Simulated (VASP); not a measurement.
Pd:

```xyz
1
Lattice="0.0000 1.9449 1.9449 1.9449 0.0000 1.9449 1.9449 1.9449 0.0000" Properties=species:S:1:pos:R:3 pbc="T T T"
Pd    0.0000    0.0000    0.0000
```

- Program: VASP 6.6.1
- Task: relaxation of cell and atoms
- Functional: PBE
- Potentials or basis: VASP PAW PBE potentials, release 64 (Pd)
- Cutoff: 500 eV
- k mesh: 17 × 17 × 17
- Occupations: fermi-dirac, width 0.05 eV
- Spin: no spin polarisation

At the start: pressure 7.4 GPa; volume 14.71 Å³/atom.

Where does the relaxation end?

Over 3 steps the energy falls by 13.1 meV/atom and the volume is 15.32 Å³/atom (+4.1 %); space group Fm-3m (No. 225, to 0.1 Å) before and after.

Step by step:
```csv
step,energy change (eV),largest force (eV/Å),pressure (GPa),volume (Å³)
1,0.0000,0.0000,7.37,14.71
2,0.0107,0.0000,-8.03,16.20
3,-0.0131,0.0000,-0.07,15.32
```

Final structure:
```xyz
1
Lattice="0.0000 1.9712 1.9712 1.9712 0.0000 1.9712 1.9712 1.9712 0.0000" Properties=species:S:1:pos:R:3 pbc="T T T"
Pd    0.0000    0.0000    0.0000
```

Time and hardware: the PBE cell relaxation behind this took 32 s on one MPI rank of Intel Xeon (Emerald Rapids). Launch command: `mpirun -np 1 vasp_std > vasp.out`. The host was shared, so the time is rough.
